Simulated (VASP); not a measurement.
# Cs2NdSe (P4/nmm) in VASP: notebook

The runs below take Cs2NdSe through single point, relaxation of cell and atoms, with PBE.

All numbers are computed with VASP 6.6.1; they aren't measurements. Logs are shortened: lines on timing, memory, paths and dates and some standing lists are left out, and cuts for length are marked.

## Step 1: The cell of the first run

Symmetry: P4/nmm, No. 129, tetragonal system. Conventional cell: a = 5.051 Å, b = 5.051 Å, c = 11.230 Å, α = 90.00°, β = 90.00°, γ = 90.00°. Cs (site symmetry -4m2) has 8 Cs at 3.57 to 4.75 Å and 4 Nd at 3.91 Å within 4.8 Å. Cs (site symmetry 4mm) has 4 Se at 2.98 Å and 4 Nd at 3.72 Å within 3.9 Å. Nd (site symmetry 4mm) has 4 Se at 3.65 Å and 9 Cs at 3.72 to 4.22 Å within 4.8 Å. Within 3.9 Å of Se (site symmetry -4m2) lie 4 Cs at 2.98 Å and 4 Se at 3.57 Å and 4 Nd at 3.65 Å.

The cell was generated, and may not be a known phase.

## Step 2: Single point, PBE

Input file INCAR:

```
SYSTEM = Cs2NdSe
ALGO = Normal ; EDIFF = 1E-6
ENCUT = 500 ; GGA = PE
GGA_COMPAT = .False. ; ISIF = 2
ISMEAR = 0 ; LASPH = .True.
LCHARG = .False. ; LMAXMIX = 6
LREAL = .False. ; LWAVE = .False.
NBANDS = 45 ; NELM = 200
PREC = Accurate ; SIGMA = 0.1
```

Input file KPOINTS:

```
k-points
0
Gamma
  4 4 2
  0 0 0
```

Input file POSCAR:

```
Cs2NdSe
1.0
    5.0513830900      0.0000000000      0.0000000000
    0.0000000000      5.0513830900      0.0000000000
    0.0000000000      0.0000000000     11.2302046200
Cs Nd Se
4 2 2
Direct
    0.5000000000      0.5000000000      0.0000000000
    0.0000000000      0.0000000000      0.0000000000
    0.0000000000      0.5000000000      0.3584829900
    0.5000000000      0.0000000000      0.6415170100
    0.0000000000      0.5000000000      0.7342339800
    0.5000000000      0.0000000000      0.2657660200
    0.5000000000      0.5000000000      0.5000000000
    0.0000000000      0.0000000000      0.5000000000
```

Potentials or basis: VASP PAW PBE potentials, release 64 (Cs_sv, Nd_3, Se), 4f in core.

Command:

```console
$ cat potpaw_PBE.64/Cs_sv/POTCAR potpaw_PBE.64/Nd_3/POTCAR potpaw_PBE.64/Se/POTCAR > POTCAR
$ mpirun -np 1 vasp_std > vasp.out
```

OUTCAR:

```text
SYSTEM = Cs2NdSe
   EDIFF = 1E-6
   ENCUT = 500
   GGA = PE
   ISIF = 2
   ISMEAR = 0
   LASPH = .True.
   LREAL = .False.
   NELM = 200
   PREC = Accurate

 ion  position               nearest neighbor table
   1  0.500  0.500  0.000-
   2  0.000  0.000  0.000-
   3  0.000  0.500  0.358-   7 2.98   8 2.98   8 2.98   7 2.98
   4  0.500  0.000  0.642-   7 2.98   8 2.98   7 2.98   8 2.98
   5  0.000  0.500  0.734-
   6  0.500  0.000  0.266-
   7  0.500  0.500  0.500-   3 2.98   4 2.98   4 2.98   3 2.98
   8  0.000  0.000  0.500-   3 2.98   4 2.98   3 2.98   4 2.98

  LATTYP: Found a simple tetragonal cell.
 ALAT       =     5.0513830900
 C/A-ratio  =     2.2231940084

  Lattice vectors:

 A1 = (   5.0513830900,   0.0000000000,   0.0000000000)
 A2 = (   0.0000000000,   5.0513830900,   0.0000000000)
 A3 = (   0.0000000000,   0.0000000000,  11.2302046200)

Analysis of symmetry for initial positions (statically):
=====================================================================
 Subroutine PRICEL returns:
 Original cell was already a primitive cell.

 Routine SETGRP: Setting up the symmetry group for a
 simple tetragonal supercell.

 Subroutine GETGRP returns: Found 16 space group operations
 (whereof  8 operations were pure point group operations)
 out of a pool of 16 trial point group operations.

The static configuration has the point symmetry D_2d.
 The point group associated with its full space group is D_4h.

Analysis of symmetry for dynamics (positions and initial velocities):
=====================================================================
 Subroutine PRICEL returns:
 Original cell was already a primitive cell.

 Routine SETGRP: Setting up the symmetry group for a
 simple tetragonal supercell.

 Subroutine GETGRP returns: Found 16 space group operations
 (whereof  8 operations were pure point group operations)
 out of a pool of 16 trial point group operations.

The dynamic configuration has the point symmetry D_2d.
 The point group associated with its full space group is D_4h.

 Subroutine INISYM returns: Found 16 space group operations
 (whereof  8 operations are pure point group operations),
 and found     1 'primitive' translations

----------------------------------------------------------------------------------------

                                     Primitive cell

  volume of cell :     286.5552

  direct lattice vectors                    reciprocal lattice vectors
     5.051383090  0.000000000  0.000000000     0.197965583  0.000000000  0.000000000
     0.000000000  5.051383090  0.000000000     0.000000000  0.197965583  0.000000000
     0.000000000  0.000000000 11.230204620     0.000000000  0.000000000  0.089045573

  length of vectors
     5.051383090  5.051383090 11.230204620     0.197965583  0.197965583  0.089045573

  position of ions in fractional coordinates (direct lattice)
     0.500000000  0.500000000  0.000000000
     0.000000000  0.000000000  0.000000000
     0.000000000  0.500000000  0.358482990
     0.500000000  0.000000000  0.641517010
     0.000000000  0.500000000  0.734233980
     0.500000000  0.000000000  0.265766020
     0.500000000  0.500000000  0.500000000
     0.000000000  0.000000000  0.500000000

  ion indices of the primitive-cell ions
   primitive index   ion index
                 1           1
                 2           2
                 3           3
                 4           4
                 5           5
                 6           6
                 7           7
                 8           8

----------------------------------------------------------------------------------------

 KPOINTS: k-points

Automatic generation of k-mesh.
 Grid dimensions read from file:
 generate k-points for:    4    4    2

 Generating k-lattice:

  Cartesian coordinates                     Fractional coordinates (reciprocal lattice)
     0.049491396  0.000000000  0.000000000     0.250000000  0.000000000  0.000000000
     0.000000000  0.049491396  0.000000000     0.000000000  0.250000000  0.000000000
[... 47 lines left out ...]
 non-spin polarized calculation
 Gauss-broadening in eV      SIGMA  =   0.10
  energy-cutoff  :      500.00
  volume of cell :      286.56
 maximum number of plane-waves:      7304
 NGX is ok and might be reduce to    40

 number of electron      70.0000001 magnetization

 Free energy of the ion-electron system (eV)
  ---------------------------------------------------
  ext. energy  EPLUGINS =         0.00000000
  ---------------------------------------------------
  free energy    TOTEN  =       -15.99336073 eV

  energy without entropy =      -15.93738978  energy(sigma->0) =      -15.96537525

 E-fermi :   3.7067     XC(G=0):  -9.0785

 val. band max:        3.7060631543   @ k =   0.2500   0.0000   0.0000
 cond. band min:       3.7135298540   @ k =   0.2500   0.2500   0.5000
 fundamental gap:      0.0074666997
 Fermi energy:         3.7067438243

 k-point     1 :       0.0000    0.0000    0.0000
  band No.  band energies     occupation
      1     -35.7612      2.00000
      2     -35.7612      2.00000
      3     -19.7884      2.00000
      4     -19.1942      2.00000
      5     -18.1069      2.00000
      6     -18.0029      2.00000
[... 37 lines left out ...]
     44       5.0786      0.00000
     45       5.4858      0.00000

 k-point     2 :       0.2500    0.0000    0.0000
  band No.  band energies     occupation
      1     -35.7610      2.00000
      2     -35.7609      2.00000
      3     -19.7045      2.00000
      4     -19.2843      2.00000
      5     -18.0934      2.00000
      6     -18.0207      2.00000
[... 37 lines left out ...]
     44       5.0389      0.00000
     45       5.5952      0.00000

 k-point     3 :       0.5000    0.0000    0.0000
  band No.  band energies     occupation
      1     -35.7607      2.00000
      2     -35.7607      2.00000
      3     -19.4976      2.00000
      4     -19.4976      2.00000
      5     -18.0592      2.00000
      6     -18.0592      2.00000
[... 421 lines left out ...]
     44       5.2387      0.00000
     45       6.1745      0.00000

 k-point    12 :       0.5000    0.5000    0.5000
  band No.  band energies     occupation
      1     -35.7603      2.00000
      2     -35.7603      2.00000
      3     -19.4847      2.00000
      4     -19.4847      2.00000
      5     -18.0029      2.00000
      6     -18.0029      2.00000
[... 37 lines left out ...]
     44       5.3607      0.00000
     45       6.0767      0.00000

------------------------ aborting loop because EDIFF is reached ----------------------------------------

  FORCE on cell =-STRESS in cart. coord.  units (eV):
  Direction    XX          YY          ZZ          XY          YZ          ZX
  --------------------------------------------------------------------------------------
  -------------------------------------------------------------------------------------
  Total       15.2585352     15.2585352      4.5002681      0.0000000      0.0000000      0.0000000
  in kB       85.3129862     85.3129862     25.1617411      0.0000000      0.0000000      0.0000000
  external PRESSURE =      65.2625712 kB  Pullay stress =       0.0000000 kB

 VOLUME and BASIS-vectors are now :
 -----------------------------------------------------------------------------
  energy-cutoff  :      500.00
  volume of cell :      286.56
      direct lattice vectors                 reciprocal lattice vectors
     5.051383090  0.000000000  0.000000000     0.197965583  0.000000000  0.000000000
     0.000000000  5.051383090  0.000000000     0.000000000  0.197965583  0.000000000
     0.000000000  0.000000000 11.230204620     0.000000000  0.000000000  0.089045573

 POSITION                                       TOTAL-FORCE (eV/Angst)
 -----------------------------------------------------------------------------------
      2.52569      2.52569      0.00000         0.000000     -0.000000      0.000000
      0.00000      0.00000      0.00000        -0.000000      0.000000      0.000000
      0.00000      2.52569      4.02584        -0.000000     -0.000000     -1.850638
      2.52569      0.00000      7.20437        -0.000000     -0.000000      1.850638
      0.00000      2.52569      8.24560        -0.000000     -0.000000     -2.164555
      2.52569      0.00000      2.98461        -0.000000     -0.000000      2.164555
      2.52569      2.52569      5.61510        -0.000000     -0.000000      0.000000
      0.00000      0.00000      5.61510        -0.000000      0.000000      0.000000
 -----------------------------------------------------------------------------------
    total drift:                                0.000000      0.000000     -0.000000

  FREE ENERGIE OF THE ION-ELECTRON SYSTEM (eV)
  ---------------------------------------------------
  free  energy   TOTEN  =       -15.9933607310 eV

  energy  without entropy=      -15.9373897787  energy(sigma->0) =      -15.96537525
```

Wall time 98 s (1 thread of Intel Xeon 6975P-C (Granite Rapids), shared host); peak memory 0.43 GiB.

Results:

```
Free energy            : -15.9934 eV
Pressure               : 6.5 GPa
Largest force          : 2.165 eV/Å
Band gap on the k mesh : zero (bands 35 and 36 overlap by 0.64 eV)
```

Forces in eV/Å, atoms in the order of the input:
```
Cs   0.000  0.000  0.000
Cs   0.000  0.000  0.000
Cs   0.000  0.000 -1.851
Cs   0.000  0.000  1.851
Nd   0.000  0.000 -2.165
Nd   0.000  0.000  2.165
Se   0.000  0.000  0.000
Se   0.000  0.000  0.000
```

Caveat: the stress differs along the axes, from 3 to 9 GPa; spin-orbit coupling is left out, which moves the levels of the heavy elements; the 4f electrons are frozen in the core, so they carry no moment and show no levels; the run has no spin polarisation; forces of over 1 eV/Å act on the atoms, so gaps and moduli don't describe the material at rest.

## Step 3: Single point, PBE

This run uses another cell than the first one, of 68.45 Å³/atom.

Input file INCAR:

```
SYSTEM = Cs2NdSe
PREC = Accurate
ENCUT = 500
EDIFF = 1E-6
ISMEAR = 0
SIGMA = 0.1
LREAL = .FALSE.
LASPH = .TRUE.
NELM = 200
ALGO = Normal
ISIF = 2
LWAVE = .FALSE.
LCHARG = .FALSE.
GGA = PE
NBANDS = 45
GGA_COMPAT = .FALSE.
LMAXMIX = 6
```

Input file KPOINTS:

```
Automatic mesh
0
G
  4 4 2
  0 0 0
```

Input file POSCAR:

```
Cs2NdSe
1.0
    5.7942844756      0.0000000000      0.0000000000
    0.0000000000      5.7942844756      0.0000000000
    0.0000000000      0.0000000000     16.3099455505
Cs Nd Se
4 2 2
Direct
    0.5000000000      0.5000000000      0.0000000000
    0.0000000000      0.0000000000      0.0000000000
    0.0000000000      0.5000000000      0.2735284754
    0.5000000000      0.0000000000      0.7264715246
    0.0000000000      0.5000000000      0.5306633692
    0.5000000000      0.0000000000      0.4693366308
    0.5000000000      0.5000000000      0.5000000000
    0.0000000000      0.0000000000      0.5000000000
```

Potentials or basis: VASP PAW PBE potentials, release 64 (Cs_sv, Nd_3, Se), 4f in core.

Command:

```console
$ cat potpaw_PBE.64/Cs_sv/POTCAR potpaw_PBE.64/Nd_3/POTCAR potpaw_PBE.64/Se/POTCAR > POTCAR
$ mpirun -np 1 vasp_std > vasp.out
```

Run time: 3.4 min. Hardware: 1 thread of Intel Xeon 6975P-C (Granite Rapids), shared host; peak memory 0.62 GiB.

The run converged. Its results:

```yaml
Free_energy: -24.0862 eV
Pressure: 0.0 GPa
Largest_force: 0.015 eV/Å
Band_gap_on_the_k_mesh: zero (bands 35 and 36 overlap by 1.00 eV)
```

Forces in eV/Å, atoms in the order of the input:
```
Cs   0.000  0.000  0.000
Cs   0.000  0.000  0.000
Cs   0.000  0.000  0.015
Cs   0.000  0.000 -0.015
Nd   0.000  0.000  0.007
Nd   0.000  0.000 -0.007
Se   0.000  0.000  0.000
Se   0.000  0.000  0.000
```

Levels at points of the mesh, in eV from the Fermi level:
```
           k point  band 31  band 32  band 33  band 34  band 35  band 36  band 37  band 38
(0.00, 0.00, 0.00)    -2.77    -2.77    -1.68    -1.08    -0.82    -0.52    -0.29     0.29
(0.50, 0.00, 0.00)    -3.60    -3.60    -0.38    -0.38     0.15     0.15     0.36     0.36
(0.50, 0.50, 0.00)    -3.64    -3.64    -0.04    -0.04     0.18     0.18     0.48     0.48
(0.00, 0.00, 0.50)    -2.77    -2.77    -1.59    -1.13    -1.08    -0.28    -0.23     0.29
(0.50, 0.00, 0.50)    -3.60    -3.60    -0.29    -0.29    -0.13    -0.13     0.66     0.66
(0.50, 0.50, 0.50)    -3.64    -3.64    -0.13    -0.13     0.48     0.48     0.52     0.52
```

Caveat: spin-orbit coupling is left out, which moves the levels of the heavy elements; the 4f electrons are frozen in the core, so they carry no moment and show no levels; the run has no spin polarisation. Spin polarisation is off, so any magnetic state and its effect on volume and gap are missing.

## Step 4: Relaxation of cell and atoms, PBE

Input file INCAR:

```
PREC = Accurate
ENCUT = 500
EDIFF = 1E-7
ISMEAR = 0
SIGMA = 0.1
LREAL = False
LASPH = True
NELM = 200
ALGO = Normal
ISIF = 3
LWAVE = False
LCHARG = False
GGA = PE
IBRION = 2
NSW = 90
EDIFFG = -0.04
GGA_COMPAT = False
NELMIN = 4
LMAXMIX = 6
```

Input file KPOINTS:

```
Automatic mesh
0
Gamma
  4 4 2
```

Input file POSCAR:

```
Cs2NdSe
1.0
    5.0513830900      0.0000000000      0.0000000000
    0.0000000000      5.0513830900      0.0000000000
    0.0000000000      0.0000000000     11.2302046200
Cs Nd Se
4 2 2
Direct
    0.5000000000      0.5000000000      0.0000000000
    0.0000000000      0.0000000000      0.0000000000
    0.0000000000      0.5000000000      0.3584829900
    0.5000000000      0.0000000000      0.6415170100
    0.0000000000      0.5000000000      0.7342339800
    0.5000000000      0.0000000000      0.2657660200
    0.5000000000      0.5000000000      0.5000000000
    0.0000000000      0.0000000000      0.5000000000
```

Command:

```console
$ cat potpaw_PBE.64/Cs_sv/POTCAR potpaw_PBE.64/Nd_3/POTCAR potpaw_PBE.64/Se/POTCAR > POTCAR
$ mpirun -np 1 vasp_std > vasp.out
```

Wall time 56 min (1 thread of Intel Xeon 6975P-C (Granite Rapids), shared host); peak memory 0.5 GiB.

It converged, with:

- Free energy: -24.0447 eV
- Relaxed volume: 67.48 Å³/atom
- Relaxed cell: a = 5.800 Å, b = 5.800 Å, c = 16.046 Å, α = 90.00°, β = 90.00°, γ = 90.00°
- Space group after relaxing (to 0.1 Å): P4/nmm (No. 129)
- Energy gained by relaxing: 1006.4 meV/atom
- Ionic steps: 43
- Pressure after relaxing: 0.0 GPa
- Largest force after relaxing: 0.012 eV/Å
- Band gap on the k mesh: zero (bands 35 and 36 overlap by 0.99 eV)

Forces on the atoms (eV/Å):
```
Cs   0.000  0.000  0.000
Cs   0.000  0.000  0.000
Cs   0.000  0.000 -0.012
Cs   0.000  0.000  0.012
Nd   0.000  0.000  0.010
Nd   0.000  0.000 -0.010
Se   0.000  0.000  0.000
Se   0.000  0.000  0.000
```

Stress tensor (GPa, compression positive):
```
-0.03  0.00  0.00
 0.00 -0.03  0.00
 0.00  0.00  0.06
```

Step by step:
| step | energy change (eV) | largest force (eV/Å) | pressure (GPa) | volume (Å³) |
| --- | --- | --- | --- | --- |
| 1 | 0.0000 | 2.1644 | 6.53 | 286.56 |
| 3 | -3.0967 | 2.1152 | -0.53 | 400.45 |
| 5 | -3.9784 | 1.8921 | -1.06 | 416.13 |
| 7 | -4.9357 | 1.1183 | -0.68 | 393.99 |
| 9 | -5.6133 | 1.0233 | 0.00 | 367.86 |
| 11 | -6.5748 | 1.2226 | 2.62 | 327.41 |
| 13 | -7.0481 | 0.6502 | 3.22 | 339.65 |
| 15 | -7.5500 | 0.2961 | -0.26 | 401.32 |
| 17 | -7.5547 | 0.2228 | -0.01 | 394.44 |
| 19 | -7.6230 | 0.3035 | 0.04 | 403.03 |
| 21 | -7.6650 | 0.2969 | 0.75 | 436.94 |
| 23 | -7.7141 | 0.3893 | 0.31 | 432.21 |
| 25 | -7.8193 | 0.6169 | -0.45 | 502.01 |
| 27 | -7.9222 | 0.4774 | -0.34 | 530.31 |
| 29 | -7.9734 | 0.2944 | -0.22 | 558.26 |
| 31 | -8.0127 | 0.1648 | 0.13 | 530.65 |
| 33 | -8.0315 | 0.1344 | 0.08 | 523.49 |
| 35 | -8.0363 | 0.1096 | 0.03 | 522.98 |
| 37 | -8.0419 | 0.0713 | 0.20 | 525.25 |
| 39 | -8.0451 | 0.0111 | 0.11 | 526.73 |
| 41 | -8.0476 | 0.0147 | -0.01 | 534.33 |
| 43 | -8.0514 | 0.0115 | 0.00 | 539.81 |

Final structure:
```yaml
crystal:
  lattice:
    - [5.80003, 0.00000, 0.00000]
    - [0.00000, 5.80003, 0.00000]
    - [0.00000, 0.00000, 16.04648]
  atoms:
    - { symbol: Cs, position: [0.50000, 0.50000, 0.00000] }
    - { symbol: Cs, position: [0.00000, 0.00000, 0.00000] }
    - { symbol: Cs, position: [0.00000, 0.50000, 0.27481] }
    - { symbol: Cs, position: [0.50000, 0.00000, 0.72519] }
    - { symbol: Nd, position: [0.00000, 0.50000, 0.53211] }
    - { symbol: Nd, position: [0.50000, 0.00000, 0.46789] }
    - { symbol: Se, position: [0.50000, 0.50000, 0.50000] }
    - { symbol: Se, position: [0.00000, 0.00000, 0.50000] }
```

Levels at points of the mesh, in eV from the Fermi level:
```
           k point  band 32  band 33  band 34  band 35  band 36  band 37
(0.00, 0.00, 0.00)    -2.78    -1.68    -1.07    -0.79    -0.50    -0.28
(0.50, 0.00, 0.00)    -3.60    -0.38    -0.38     0.19     0.19     0.37
(0.50, 0.50, 0.00)    -3.64    -0.04    -0.04     0.17     0.17     0.48
(0.00, 0.00, 0.50)    -2.78    -1.58    -1.12    -1.07    -0.27    -0.23
(0.50, 0.00, 0.50)    -3.60    -0.28    -0.28    -0.12    -0.12     0.70
(0.50, 0.50, 0.50)    -3.64    -0.14    -0.14     0.48     0.48     0.55
```

Caveat: the volume moved by over 15 % at a fixed basis, so the end points are rough; spin-orbit coupling is left out, which moves the levels of the heavy elements; the 4f electrons are frozen in the core, so they carry no moment and show no levels; the run has no spin polarisation. Spin polarisation is off, so any magnetic state and its effect on volume and gap are missing.

## Step 5: Overview

```tsv
task	cell	gap on the mesh (eV)	pressure (GPa)	largest force (eV/Å)
single point	a = 5.051, b = 5.051, c = 11.230 Å, 8 atoms, atomic positions A	none	6.5	2.16
single point	a = 5.794, b = 5.794, c = 16.310 Å, 8 atoms, atomic positions B	none	0.0	0.01
relaxation of cell and atoms	relaxed from a = 5.051, b = 5.051, c = 11.230 Å, 8 atoms, atomic positions A	none	0.0	0.01
```

Alike in all rows: level PBE; potentials or basis VASP PAW PBE potentials, release 64 (Cs_sv, Nd_3, Se), 4f in core; no spin polarisation; k mesh 4 × 4 × 2; cutoff (eV) 500; smearing gaussian 0.1 eV.

Caveats: spin-orbit coupling is left out, which moves the levels of the heavy elements; the 4f electrons are frozen in the core, so they carry no moment and show no levels; the run has no spin polarisation; the stress differs along the axes, from 3 to 9 GPa (at least some runs); forces of over 1 eV/Å act on the atoms, so gaps and moduli don't describe the material at rest (at least some runs); the volume moved by over 15 % at a fixed basis, so the end points are rough (at least some runs).

Total energies depend on the potentials used, so only differences within one code and one set of settings carry meaning.

The gap in the log of VASP goes by the Fermi energy; the results here count the filled bands.